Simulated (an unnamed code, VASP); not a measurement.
## Ge3W2: VASP beside the unnamed code

INCAR

```
SYSTEM = Ge3W2
  PREC = Accurate
  ENCUT = 600
  EDIFF = 1E-6
  ISMEAR = 0
  SIGMA = 0.1
  LREAL = .False.
  LASPH = .True.
  NELM = 100
  ALGO = Normal
  ISIF = 3
  LWAVE = .False.
  LCHARG = .False.
  GGA = PE
  IBRION = 2
  NSW = 90
  EDIFFG = -0.04
```

KPOINTS

```
regular mesh
0
Gamma
  4 4 4
  0 0 0
```

Contents of POSCAR:

```
Ge3W2
1.0
    4.3417205300      0.0000000000      0.0000000000
    0.0000000000      4.3417205300      0.0000000000
    0.0000000000      0.0000000000      5.0161713400
Ge W
3 2
Direct
    0.0000000000      0.0000000000      0.8090468800
    0.0000000000      0.0000000000      0.1909531200
    0.5000000000      0.5000000000      0.5000000000
    0.0000000000      0.5000000000      0.2484511700
    0.5000000000      0.0000000000      0.7515488300
```

Input for the unnamed code:

```yaml
crystal:
  lattice:
    - [4.34172053, 0.0, 0.0]
    - [0.0, 4.34172053, 0.0]
    - [0.0, 0.0, 5.01617134]
  atoms:
    - { symbol: Ge, position: [0.0, 0.0, 0.80904688] }
    - { symbol: Ge, position: [0.0, 0.0, 0.19095312] }
    - { symbol: Ge, position: [0.5, 0.5, 0.5] }
    - { symbol: W, position: [0.0, 0.5, 0.24845117] }
    - { symbol: W, position: [0.5, 0.0, 0.75154883] }
basis:
  ecutwfc: 420
kpoints:
  mp_grid: { grid: [4, 4, 4] }
hamiltonian:
  xc: pbe
scf:
  occupations: { method: gaussian, width: 0.1 }
  lower_state_search: "off"
output:
  forces: true
  stress: true
  eigenvalues: true
relax:
  adjacent_minimum: "off"
  f_tol: 0.04
  max_steps: 70
  cell: { stress_tol: 0.4 }
```

Alike in both runs: task relaxation of cell and atoms; functional PBE; k mesh 4 × 4 × 4; occupations gaussian, width 0.1 eV; no spin polarisation.

|  | VASP | unnamed code |
| --- | --- | --- |
| version | VASP 6.6.1 | unnamed code |
| potentials or method | VASP PAW PBE potentials, release 64 (Ge_d, W_sv), cutoff 600 eV | scalar-relativistic, plane waves, PAW |
| valence electrons in the cell | 70 | 70 |

|  | VASP | unnamed code | unnamed code less VASP |
| --- | --- | --- | --- |
| gap on the k mesh at the Fermi level, each at its own relaxed structure (eV) | none | none | - |
| relaxed volume (Å³/atom) | 23.87 | 23.78 | -0.088 |
| relaxed cell length with the largest relative difference (Å) | 5.335 | 5.327 | -0.0086 |

A gap of «none» marks a metal or a gap that the smearing closes.

The k mesh is coarse, so the values compare programs but aren't converged. Neither program's run includes spin-orbit coupling. Noted on VASP's run: the volume moved by over 15 %.

Cost of the runs:

- unnamed code: 63 s of wall time on 1 thread of an Intel Xeon Platinum 8488C (Sapphire Rapids), started by `dft run input.yaml --threads 1 --pin off --max-ram 2560MiB --backend cpu --events-out ev --progress --plain --runs-dir out`.

Each time is that of a single run on a host shared with other jobs, which can slow it. The unnamed code's time covers its whole relaxation, of 12 steps. The unnamed code was a development build.
